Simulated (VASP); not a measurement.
The system is ZnHg.

```
CELL_PARAMETERS angstrom
2.00753 3.45763 0.05105
-2.08963 3.50503 0.03769
0.02140 0.08207 6.03814
ATOMIC_POSITIONS crystal
Zn 0.33068 0.33500 0.99846
Zn 0.66013 0.67043 0.50398
Hg 0.33815 0.34369 0.38644
Hg 0.66780 0.66520 0.88457
```

Base run:

```yaml
Program: VASP 6.6.1
Functional: revPBE
Potentials_or_basis: VASP PAW PBE potentials, release 64 (Zn, Hg)
Cutoff: 520 eV
k_mesh: 5 × 5 × 3, shifted
Occupations: fermi-dirac, width 0.1 eV
Spin: no spin polarisation
```

Its results: band gap on the k mesh zero (bands 24 and 25 overlap by 3.61 eV); pressure 23.6 GPa; largest force 2.031 eV/Å.

**Question.** The run is repeated on the same cell with these changes: functional from revPBE to r2SCAN; further incar settings from ALGO = Fast; EDIFF = 1e-06; NBANDS = 32 to ALGO = Normal; EDIFF = 1e-07; NBANDS = 32. What comes out?

**Answer.** Band gap on the k mesh zero (bands 24 and 25 overlap by 3.74 eV); pressure 18.7 GPa; largest force 1.926 eV/Å.

Caveats: the cell stands under pressure; the PAW data sets were made with another functional, which shifts forces and pressure a little; spin-orbit coupling is left out, which moves the levels of the heavy elements.

Wall-clock times with 4 atoms in the input: revPBE single point, 69 s; r2SCAN single point, 4.1 min. They ran on one MPI rank of Intel Xeon Platinum 8559C (Emerald Rapids). Launch command: `mpirun -np 1 vasp_std > vasp.out`. The times give a sense of scale, and aren't a controlled comparison. The hosts were shared, so the times are rough.
